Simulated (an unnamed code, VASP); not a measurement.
## As3Se in VASP and in the unnamed code

```
As Se
1.0
     3.90876    2.25672    1.59817
    -3.90876    2.25672    1.59817
     0.00000   -4.51345    1.59817
As Se
3 1
Direct
  0.51154 0.00868 0.51154
  0.51154 0.51154 0.00868
  0.00868 0.51154 0.51154
  0.99215 0.99215 0.99215
```

Change from the starting cell: species swapped into the AgTe3 type (R3m, No. 160).

Alike in both runs: functional PBE; k mesh 5 × 5 × 5; occupations gaussian, width 0.2 eV; no spin polarisation.

The unnamed code relaxed the structure, and its values are those at the end. VASP's run is a single point on that final structure, the one shown.

|  | VASP | unnamed code |
| --- | --- | --- |
| version | VASP 6.6.1 | unnamed code |
| potentials or method | VASP PAW PBE potentials, release 64 (As, Se), cutoff 500 eV | scalar-relativistic, plane waves, PAW |
| valence electrons in the cell | 21 | 61 |

VASP gave:

* gap on the k mesh at the Fermi level (eV): none
* pressure (GPa): 0.2
* rms of the force components (eV/Å): 0.008

Task: What did the unnamed code give for the same quantities?

Result: gap on the k mesh at the Fermi level (eV): none; pressure (GPa): 0.2; rms of the force components (eV/Å): 0.005.

A gap of «none» marks a metal or a gap that the smearing closes. VASP's potentials hold 21 valence electrons a cell and the unnamed code's 61, so a difference there can come from the potentials and not from the codes.

How long it took:

|  | VASP | unnamed code |
| --- | --- | --- |
| wall time | not given | 132 s |
| run on | 1 core | 1 thread |
| processor | Intel Xeon 6975P-C (Granite Rapids) | AMD EPYC 7571 |
| launch command | `mpirun -np 1 vasp_std > vasp.out` | `dft run input.yaml --threads 1 --pin off --max-ram 2560MiB --backend cpu --events-out ev --progress --plain --runs-dir out` |

Each run was timed once on a host shared with other jobs, which can slow it. The unnamed code's time covers its whole relaxation, of 8 steps. The unnamed code was a development build. These times show the scale of the cost.
